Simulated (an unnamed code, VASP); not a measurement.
**Two plane-wave programs on Sc2GeSe**

```
Sc Ge Se
1.0
     4.93734    0.00000    0.00000
     0.00000    4.93734    0.00000
     0.00000    0.00000    3.23965
Sc Ge Se
2 1 1
Direct
  0.50000 0.00000 0.00000
  0.00000 0.50000 0.00000
  0.50000 0.50000 0.50000
  0.00000 0.00000 0.50000
```

Alike in both runs: functional PBE; k mesh 10 × 10 × 14; occupations gaussian, width 0.1 eV; no spin polarisation.

The unnamed code relaxed the structure, and its values are those at the end. VASP's run is a single point on that final structure, the one shown.

|  | VASP | unnamed code |
| --- | --- | --- |
| version | VASP 6.6.1 | unnamed code |
| potentials or method | VASP PAW PBE potentials, release 64 (Sc_sv, Ge_d, Se) | scalar-relativistic, plane waves, PAW |
| plane-wave cutoff (eV) | 520 | 420 |
| valence electrons in the cell | 42 | 52 |

|  | VASP | unnamed code | unnamed code less VASP |
| --- | --- | --- | --- |
| gap on the k mesh at the Fermi level (eV) | none | none | - |
| pressure (GPa) | 0.2 | 0.0 | -0.16 |

A gap of «none» marks a metal or a gap that the smearing closes. With one functional, cell and mesh, what is left measures potentials, basis and numerics. VASP's potentials hold 42 valence electrons a cell and the unnamed code's 52, so a difference there can come from the potentials and not from the codes.

Time and hardware:

|  | unnamed code | VASP |
| --- | --- | --- |
| wall time | 165 s | not given |
| run on | 1 thread | 1 core |
| processor | Arm Neoverse V1 | Intel Xeon 6975P-C (Granite Rapids) |
| launch command | `dft run input.yaml --threads 1 --pin off --max-ram 2560MiB --backend cpu --events-out ev --progress --plain --runs-dir out` | `mpirun -np 1 vasp_std > vasp.out` |

Each run was timed once on a shared host, so it is rough. The unnamed code's time covers its whole relaxation, of 5 steps. The unnamed code was a development build.
